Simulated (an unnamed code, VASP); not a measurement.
**Two plane-wave programs on BN**

The input INCAR:

```
PREC = Accurate
ENCUT = 520
EDIFF = 1E-6
ISMEAR = 0
SIGMA = 0.02
LREAL = False
LASPH = True
NELM = 120
ALGO = Normal
ISIF = 2
LWAVE = False
LCHARG = True
LDIPOL = True
IDIPOL = 3
DIPOL = 0.5 0.5 0.500
LELF = True
LVHAR = True
LVACPOTAV = True
NBANDS = 11
GGA_COMPAT = False
NELMDL = -8
```

Contents of KPOINTS:

```
regular mesh
0
Gamma
  12 12 1
```

Contents of POSCAR:

```
BN
1.0
    2.3490000000      0.0000000000      0.0000000000
   -1.1745000000      2.0342936735      0.0000000000
    0.0000000000      0.0000000000     28.0000000000
B N
1 1
Direct
    0.3333333333      0.6666666667      0.5153035714
    0.6666666667      0.3333333333      0.4846964286
```

Input for the unnamed code:

```yaml
crystal:
  lattice:
    - [2.349, 0.0, 0.0]
    - [-1.1745, 2.0342936735, 0.0]
    - [0.0, 0.0, 28.0]
  atoms:
    - { symbol: B, position: [0.3333333333, 0.6666666667, 0.5153035714] }
    - { symbol: "N", position: [0.6666666667, 0.3333333333, 0.4846964286] }
  periodic: [true, true, false]
basis:
  ecutwfc: 420
kpoints:
  mp_grid: { grid: [12, 12, 1] }
hamiltonian:
  xc: lda
scf:
  occupations: { method: gaussian, width: 0.02 }
output:
  forces: true
  stress: true
  eigenvalues: true
```

Alike in both runs: task single point; functional LDA; k mesh 12 × 12 × 1; occupations gaussian, width 0.02 eV; no spin polarisation.

|  | VASP | unnamed code |
| --- | --- | --- |
| version | VASP 6.6.1 | unnamed code |
| potentials or method | VASP PAW LDA potentials, release 64 (B, N), cutoff 520 eV | scalar-relativistic, plane waves, PAW |
| valence electrons in the cell | 8 | 8 |

|  | VASP | unnamed code | unnamed code less VASP |
| --- | --- | --- | --- |
| gap on the k mesh at the Fermi level (eV) | none | none | - |
| rms of the force components (eV/Å) | 4.551 | 4.582 | +0.0305 |
| work function, face that differs most (eV) | 7.39 | 7.38 | -0.009 |

LDA's correlation is that of Perdew and Zunger in VASP and of Perdew and Wang (1992) in the unnamed code. Atom by atom the forces differ by 0.030 eV/Å (rms over components). A gap of «none» marks a metal or a gap that the smearing closes.

Cost of the runs:

- unnamed code: 1.8 s of wall time on 1 thread of an Intel Xeon 6975P-C (Granite Rapids), started by `dft run input.yaml --threads 1 --pin off --max-ram 3072MiB --backend cpu --events-out ev --progress --plain --runs-dir out`.

Each time is that of a single run on a host shared with other jobs, which can slow it. A time includes anything else that the run computed. The unnamed code was a development build.
